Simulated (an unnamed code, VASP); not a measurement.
## One calculation of AlRu, two programs

```
CELL_PARAMETERS angstrom
2.97633 0.00000 0.00000
0.00000 2.97633 0.00000
0.00000 0.00000 5.95265
ATOMIC_POSITIONS crystal
Al 0.00000 0.00000 0.00000
Al 0.00000 0.00000 0.50000
Ru 0.47413 0.50000 0.25000
Ru 0.52587 0.50000 0.75000
```

Change from the starting cell: mode 4 frozen in at -0.077 Å and mode 12 at +0.000 Å (largest displacements).

Alike in both runs: task single point; functional PBEsol; k mesh 16 × 16 × 8; occupations gaussian, width 0.15 eV; no spin polarisation.

|  | VASP | unnamed code |
| --- | --- | --- |
| version | VASP 6.6.1 | unnamed code |
| potentials or method | VASP PAW PBE potentials, release 64 (Al, Ru_pv) | scalar-relativistic, plane waves, PAW |
| plane-wave cutoff (eV) | 520 | 420 |
| valence electrons in the cell | 34 | 38 |

```tsv
	VASP	unnamed code	unnamed code less VASP
gap on the k mesh at the Fermi level (eV)	none	none	-
pressure (GPa)	0.7	0.5	-0.13
traceless stress, the component that is largest in VASP (GPa)	-0.19	-0.18	+0.006
rms of the force components (eV/Å)	0.312	0.309	-0.0028
```

VASP's potentials were made for PBE, not for PBEsol, and the unnamed code warns of the same on its side. Atom by atom the forces differ by 0.003 eV/Å (rms over components). A gap of «none» marks a metal or a gap that the smearing closes. VASP's potentials hold 34 valence electrons a cell and the unnamed code's 38, so a difference there can come from the potentials and not from the codes.

How long it took:

|  | VASP | unnamed code |
| --- | --- | --- |
| wall time | not given | 28 s |
| run on | 1 core | 2 threads |
| processor | Intel Xeon Platinum 8488C (Sapphire Rapids) | Arm Neoverse N1 |
| launch command | `mpirun -np 1 vasp_std > vasp.out` | `dft run input.yaml --threads 2 --pin off --max-ram 4096MiB --backend cpu --events-out ev --progress --plain --runs-dir out` |

Each time is that of a single run on a shared host, so it is rough. A run may also have computed things that aren't shown. The unnamed code was a development build.
